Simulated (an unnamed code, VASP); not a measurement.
## Ga3Sb in VASP and in the unnamed code

```xyz
4
Lattice="-1.9954 1.9954 5.3918 1.9954 -1.9954 5.3918 1.9954 1.9954 -5.3918" Properties=species:S:1:pos:R:3 pbc="T T T"
Ga    0.0000    1.9954    2.6959
Ga    1.9954    0.0000    2.6959
Ga    0.0000    0.0000    5.3918
Sb    0.0000    0.0000    0.0000
```

Alike in both runs: task single point; functional r2SCAN; k mesh 16 × 16 × 16; occupations gaussian, width 0.15 eV; no spin polarisation.

```csv
,VASP,unnamed code
version,VASP 6.6.1,unnamed code
potentials or method,"VASP PAW PBE potentials, release 64 (Ga_d, Sb)","scalar-relativistic, plane waves, PAW"
plane-wave cutoff (eV),520,500
valence electrons in the cell,44,54
```

|  | VASP | unnamed code | unnamed code less VASP |
| --- | --- | --- | --- |
| gap on the k mesh at the Fermi level (eV) | none | none | - |
| pressure (GPa) | 0.1 | 0.1 | -0.02 |
| traceless stress, the component that is largest in VASP (GPa) | -0.22 | -0.13 | +0.089 |

VASP's potentials were made for PBE, not for r2SCAN. A gap of «none» marks a metal or a gap that the smearing closes. VASP's potentials hold 44 valence electrons a cell and the unnamed code's 54, so a difference there can come from the potentials and not from the codes.

Spin-orbit coupling is off throughout.

Run times:

- unnamed code: 57 s of wall time on 1 thread of an Intel Xeon 6975P-C (Granite Rapids), started by `dft run input.yaml --threads 1 --pin off --max-ram 2560MiB --backend cpu --events-out ev --progress --plain --runs-dir out`.

Each time is that of a single run on a shared host, so it is rough. A run may also have computed things that aren't shown. The unnamed code was a development build. These times show the scale of the cost.
